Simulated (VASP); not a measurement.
The system is VH2.

```
V H
1.0
     0.00000    2.10506    2.10506
     2.10506    0.00000    2.10506
     2.10506    2.10506    0.00000
V H
1 2
Direct
  0.00000 0.00000 0.00000
  0.25000 0.25000 0.25000
  0.75000 0.75000 0.75000
```

* Program: VASP 6.6.1
* Task: relaxation of cell and atoms
* Functional: LDA
* Potentials or basis: VASP PAW LDA potentials, release 64 (V_sv, H)
* Cutoff: 500 eV
* k mesh: 16 × 16 × 16
* Occupations: gaussian, width 0.1 eV
* Spin: no spin polarisation

At the start: pressure -9.8 GPa; volume 6.22 Å³/atom.

How do energy, volume and symmetry change on relaxing?

Over 3 steps the energy falls by 10.3 meV/atom and the volume is 5.89 Å³/atom (-5.2 %); space group Fm-3m (No. 225, to 0.1 Å) before and after.

The path:
| step | energy change (eV) | largest force (eV/Å) | pressure (GPa) | volume (Å³) |
| --- | --- | --- | --- | --- |
| 1 | 0.0000 | 0.0000 | -9.79 | 18.66 |
| 2 | -0.0310 | 0.0000 | 0.38 | 17.65 |
| 3 | -0.0310 | 0.0000 | 0.08 | 17.68 |

Final structure:
```xyz
3
Lattice="0.0000 2.0677 2.0677 2.0677 0.0000 2.0677 2.0677 2.0677 0.0000" Properties=species:S:1:pos:R:3 pbc="T T T"
V     0.0000    0.0000    0.0000
H     1.0339    1.0339    1.0339
H     3.1016    3.1016    3.1016
```

Caveat: an odd number of electrons without spin polarisation forces a metal; a magnetic or distorted state may lie lower.

Run time: the LDA cell relaxation behind this (3 atoms in its input) needed 30 s of wall time on one MPI rank of Intel Xeon 8481C. The command was `mpirun -np 1 vasp_std > vasp.out`. The host was shared with other jobs.
